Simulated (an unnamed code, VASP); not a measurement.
ZnS in VASP and in the unnamed code

File INCAR:

```
SYSTEM = ZnS
ALGO = Normal
EDIFF = 1E-6
ENCUT = 400
GGA = PE
GGA_COMPAT = .False.
ISIF = 2
ISMEAR = 0
LASPH = .True.
LCHARG = .False.
LREAL = .False.
LWAVE = .False.
NBANDS = 86
NELM = 120
PREC = Accurate
SIGMA = 0.03
```

File KPOINTS:

```
k-points
0
Gamma
  9 9 2
  0 0 0
```

Contents of POSCAR:

```
ZnS
1.0
    3.8492408844      0.0000000000      0.0000000000
   -1.9246204422      3.3335404249      0.0000000000
    0.0000000000      0.0000000000     25.1431336698
Zn S
8 8
Direct
    0.0000000000      0.0000000000      0.0000000000
    0.3333330000      0.6666670000      0.1250000151
    0.6666670000      0.3333330000      0.2500000302
    0.0000000000      0.0000000000      0.3750000454
    0.3333330000      0.6666670000      0.5000000605
    0.0000000000      0.0000000000      0.6250000756
    0.6666670000      0.3333330000      0.7500000907
    0.3333330000      0.6666670000      0.8750001058
    0.0000000000      0.0000000000      0.0937500013
    0.3333330000      0.6666670000      0.2187500164
    0.6666670000      0.3333330000      0.3437500315
    0.0000000000      0.0000000000      0.4687500466
    0.3333330000      0.6666670000      0.5937500617
    0.0000000000      0.0000000000      0.7187500769
    0.6666670000      0.3333330000      0.8437500920
    0.3333330000      0.6666670000      0.9687501071
```

Input for the unnamed code:

```yaml
crystal:
  lattice:
    - [3.8492408844, 0.0, 0.0]
    - [-1.9246204422, 3.3335404249, 0.0]
    - [0.0, 0.0, 25.1431336698]
  atoms:
    - { symbol: Zn, position: [0.0, 0.0, 0.0] }
    - { symbol: S, position: [0.0, 0.0, 0.0937500013] }
    - { symbol: Zn, position: [0.333333, 0.666667, 0.1250000151] }
    - { symbol: S, position: [0.333333, 0.666667, 0.2187500164] }
    - { symbol: Zn, position: [0.666667, 0.333333, 0.2500000302] }
    - { symbol: S, position: [0.666667, 0.333333, 0.3437500315] }
    - { symbol: Zn, position: [0.0, 0.0, 0.3750000454] }
    - { symbol: S, position: [0.0, 0.0, 0.4687500466] }
    - { symbol: Zn, position: [0.333333, 0.666667, 0.5000000605] }
    - { symbol: S, position: [0.333333, 0.666667, 0.5937500617] }
    - { symbol: Zn, position: [0.0, 0.0, 0.6250000756] }
    - { symbol: S, position: [0.0, 0.0, 0.7187500769] }
    - { symbol: Zn, position: [0.666667, 0.333333, 0.7500000907] }
    - { symbol: S, position: [0.666667, 0.333333, 0.843750092] }
    - { symbol: Zn, position: [0.333333, 0.666667, 0.8750001058] }
    - { symbol: S, position: [0.333333, 0.666667, 0.9687501071] }
basis:
  ecutwfc: 420
kpoints:
  mp_grid: { grid: [9, 9, 2] }
hamiltonian:
  xc: pbe
  pseudopotentials: { kind: paw, paw: { folder: soft_1 } }
scf:
  occupations: { method: gaussian, width: 0.03 }
  n_extra_bands: 11
  max_iter: 160
output:
  forces: true
  eigenvalues: true
```

Alike in both runs: task single point; functional PBE; k mesh 9 × 9 × 2; occupations gaussian, width 0.03 eV; no spin polarisation.

|  | VASP | unnamed code |
| --- | --- | --- |
| version | VASP 6.6.1 | unnamed code |
| potentials or method | VASP PAW PBE potentials, release 64 (Zn, S), cutoff 400 eV | scalar-relativistic, plane waves, PAW |
| valence electrons in the cell | 144 | 144 |

```csv
,VASP,unnamed code,unnamed code less VASP
gap on the k mesh at the Fermi level (eV),2.04,2.03,-0.006
least direct gap on the mesh (eV),2.04,2.03,-0.006
rms of the force components (eV/Å),0.008,0.008,0.0000
```

The unnamed code's warnings: structure snapped to symmetry.

Cost of the runs:

- unnamed code: 17 s of wall time on 4 threads of an Intel Xeon Platinum 8375C (Ice Lake), started by `dft run input.yaml --threads 4 --pin off --max-ram 10240MiB --backend cpu --events-out ev --progress --plain --runs-dir out`.

Each time is that of a single run on a shared host, so it is rough. A run may also have computed things that aren't shown. The unnamed code was a development build. These times show the scale of the cost.
